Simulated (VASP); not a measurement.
Input of a VASP 6.6.1 run:

The input INCAR:

```
SYSTEM = DyW2
ALGO = Normal
EDIFF = 1E-6
ENCUT = 500
GGA = PE
GGA_COMPAT = .False.
ISIF = 2
ISMEAR = 0
LASPH = .True.
LCHARG = .False.
LMAXMIX = 6
LREAL = .False.
LWAVE = .False.
NBANDS = 46
NELM = 200
PREC = Accurate
SIGMA = 0.1
```

Contents of KPOINTS:

```
k-points
0
Gamma
  2 6 6
  0 0 0
```

The input POSCAR:

```
DyW2
1.0
   10.8590633055      0.0000000000      0.0000000000
    0.0000000000      3.2981534831      0.0000000000
    0.0000000000      0.0000000000      3.2939283158
Dy W
2 4
Direct
    0.5000000000      0.7530453601      0.5845940126
    0.0000000000      0.2469546399      0.0845940126
    0.3098619655      0.2515516161      0.0839874514
    0.8098619655      0.7484483839      0.5839874514
    0.6901380345      0.2515516161      0.0839874514
    0.1901380345      0.7484483839      0.5839874514
```

Potentials or basis: VASP PAW PBE potentials, release 64 (Dy_3, W_sv), 4f in core.

Run with:

```bash
$ cat potpaw_PBE.64/Dy_3/POTCAR potpaw_PBE.64/W_sv/POTCAR > POTCAR
$ mpirun -np 1 vasp_std > vasp.out
```

Q: Estimate the band gap on the k mesh.

A: Zero (bands 37 and 38 overlap by 1.93 eV).

Q: Estimate the pressure.

A: 0.4 GPa.

Q: What does it give for the largest force?

A: 0.041 eV/Å.

Forces in eV/Å, atoms in the order of the input:
```
Dy   0.000 -0.007 -0.009
Dy   0.000  0.007 -0.009
W    0.023 -0.034  0.004
W    0.023  0.034  0.004
W   -0.023 -0.034  0.004
W   -0.023  0.034  0.004
```

Caveat: spin-orbit coupling is left out, which moves the levels of the heavy elements; the 4f electrons are frozen in the core, so they carry no moment and show no levels. Spin polarisation is off, so any magnetic state and its effect on volume and gap are missing.

Cost: the PBE single point behind this (6 atoms in its input) needed 93 s on one MPI rank of Intel Xeon Platinum 8488C (Sapphire Rapids). The host was shared with other jobs.
